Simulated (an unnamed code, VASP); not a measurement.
# InSe: VASP beside the unnamed code

File POSCAR:

```
InSe
1.0
    4.0358490399      0.0000000000      0.0000000000
   -2.0179245199      3.4951477944      0.0000000000
    0.0000000000      0.0000000000     26.2563294062
Se In
2 2
Direct
    0.6666666667      0.0000000000      0.5246134024
    0.6666666667      0.0000000000      0.7301844615
    0.3333333333      0.3333333333      0.5749881993
    0.3333333333      0.3333333333      0.6820972114
```

INCAR.step1

```
SYSTEM = InSe
  PREC = Accurate
  ENCUT = 440
  ISMEAR = 0
  SIGMA = 0.04
  LREAL = .FALSE.
  LASPH = .TRUE.
  NELM = 120
  LDIPOL = .TRUE.
  IDIPOL = 3
  DIPOL = 0.5 0.5 0.628
  NBANDS = 27
  GGA = PE
  ALGO = Normal
  EDIFF = 1E-5
  LWAVE = .TRUE.
  LCHARG = .FALSE.
  GGA_COMPAT = .FALSE.
  NELMDL = -8
```

The input INCAR.step2:

```
SYSTEM = InSe
  PREC = Accurate
  ENCUT = 440
  EDIFF = 1E-6
  ISMEAR = 0
  SIGMA = 0.04
  LREAL = .FALSE.
  LASPH = .TRUE.
  NELM = 120
  ALGO = Normal
  ISIF = 2
  LWAVE = .FALSE.
  LCHARG = .TRUE.
  LDIPOL = .TRUE.
  IDIPOL = 3
  DIPOL = 0.5 0.5 0.628
  METAGGA = R2SCAN
  LMIXTAU = .TRUE.
  LELF = .TRUE.
  LVHAR = .TRUE.
  LVACPOTAV = .TRUE.
  NBANDS = 27
  ISTART = 1
  GGA_COMPAT = .FALSE.
```

The input KPOINTS:

```
Automatic mesh
0
G
  9 9 1
  0 0 0
```

Input for the unnamed code:

```yaml
crystal:
  lattice:
    - [4.0358495332, 0.0, 0.0]
    - [-2.0179247666, 3.4951482216, 0.0]
    - [0.0, 0.0, 26.2563294001]
  atoms:
    - { symbol: Se, position: [0.6666666667, 0.0, 0.5245916975] }
    - { symbol: In, position: [0.3333333333, 0.3333333333, 0.5749617036] }
    - { symbol: In, position: [0.3333333333, 0.3333333333, 0.6820709895] }
    - { symbol: Se, position: [0.6666666667, 0.0, 0.7301590597] }
basis:
  ecutwfc: 500
kpoints:
  mp_grid: { grid: [9, 9, 1] }
hamiltonian:
  xc: r2scan
  pseudopotentials: { kind: paw, paw: { folder: soft_1 } }
scf:
  occupations: { method: gaussian, width: 0.04 }
  n_extra_bands: 7
  max_iter: 160
output:
  forces: true
  eigenvalues: true
  write_density: true
  write_potential: true
  elf: true
  volumetric_format: npy
efield:
  axis: 3
  dipole_correction: true
```

Alike in both runs: task single point; functional r2SCAN; k mesh 9 × 9 × 1; occupations gaussian, width 0.04 eV; no spin polarisation.

|  | VASP | unnamed code |
| --- | --- | --- |
| version | VASP 6.6.1 | unnamed code |
| potentials or method | VASP PAW PBE potentials, release 64 (Se, In_d) | scalar-relativistic, plane waves, PAW |
| plane-wave cutoff (eV) | 440 | 500 |
| valence electrons in the cell | 38 | 58 |

|  | VASP | unnamed code | unnamed code less VASP |
| --- | --- | --- | --- |
| gap on the k mesh at the Fermi level (eV) | 2.00 | 2.00 | +0.007 |
| least direct gap on the mesh (eV) | 2.05 | 2.06 | +0.006 |
| rms of the force components (eV/Å) | 0.148 | 0.151 | +0.0031 |

VASP's potentials were made for PBE, not for r2SCAN. With one functional, cell and mesh, what is left measures potentials, basis and numerics. VASP's potentials hold 38 valence electrons a cell and the unnamed code's 58, so a difference there can come from the potentials and not from the codes. The unnamed code's warnings: xc potential rough in thin density.

Cost of the runs:

- unnamed code: 17 s of wall time on 2 threads of an AMD EPYC 7R13 (Zen 3), started by `dft run input.yaml --threads 2 --pin off --max-ram 32768MiB --backend cpu --events-out ev --progress --plain --runs-dir out`.

Each time is that of a single run on a host shared with other jobs, which can slow it. A time includes anything else that the run computed. The unnamed code was a development build.
